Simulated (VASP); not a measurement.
Wanted: the native input for a VASP 6.6.1 run.

```yaml
Task: single point
Functional: PBE
Potentials_or_basis: VASP PAW PBE potentials, release 64 (In_d, Ge_d, O)
Cutoff: 600 eV
k_mesh: 3 × 3 × 3
Occupations: gaussian, width 0.15 eV
Spin: no spin polarisation
Dipole_correction: no
Further_INCAR_settings: ALGO = Normal; EDIFF = 1e-06; NBANDS = 38
```

The structure of In2GeO3 lies in POSCAR:

```
In2GeO3
1.0
    4.7619853491      0.0000000000      0.0000000000
    0.0000000000      4.7619853491      0.0000000000
    0.0000000000      0.0000000000      4.4684160702
In Ge O
2 1 3
Direct
    0.5000000000      0.0000000000      0.7557265271
    0.0000000000      0.5000000000      0.7557265271
    0.5000000000      0.5000000000      0.2422712772
    0.5000000000      0.0000000000      0.2504457441
    0.0000000000      0.5000000000      0.2504457441
    0.5000000000      0.5000000000      0.6702602804
```

The cell was generated, and may not be a known phase.

The input as run:

INCAR

```
SYSTEM = In2GeO3
  PREC = Accurate
  ENCUT = 600
  EDIFF = 1E-6
  ISMEAR = 0
  SIGMA = 0.15
  LREAL = .False.
  LASPH = .True.
  NELM = 120
  ALGO = Normal
  ISIF = 2
  LWAVE = .False.
  LCHARG = .False.
  GGA = PE
  NBANDS = 38
  GGA_COMPAT = .False.
```

KPOINTS

```
regular mesh
0
Gamma
  3 3 3
  0 0 0
```

Potentials or basis: VASP PAW PBE potentials, release 64 (In_d, Ge_d, O).

Command:

```sh
$ cat potpaw_PBE.64/In_d/POTCAR potpaw_PBE.64/Ge_d/POTCAR potpaw_PBE.64/O/POTCAR > POTCAR
$ mpirun -np 1 vasp_std > vasp.out
```

Results of the run:

```
Pressure               : 0.0 GPa
Largest force          : 0.026 eV/Å
Band gap on the k mesh : zero (bands 29 and 30 overlap by 0.14 eV)
```

Caveat: the k points lie up to 0.47 Å⁻¹ apart; spin-orbit coupling is left out, which moves the levels of the heavy elements.

Wall time 38 s on 1 thread of Intel Xeon 8481C (shared host), peak memory 0.24 GiB.
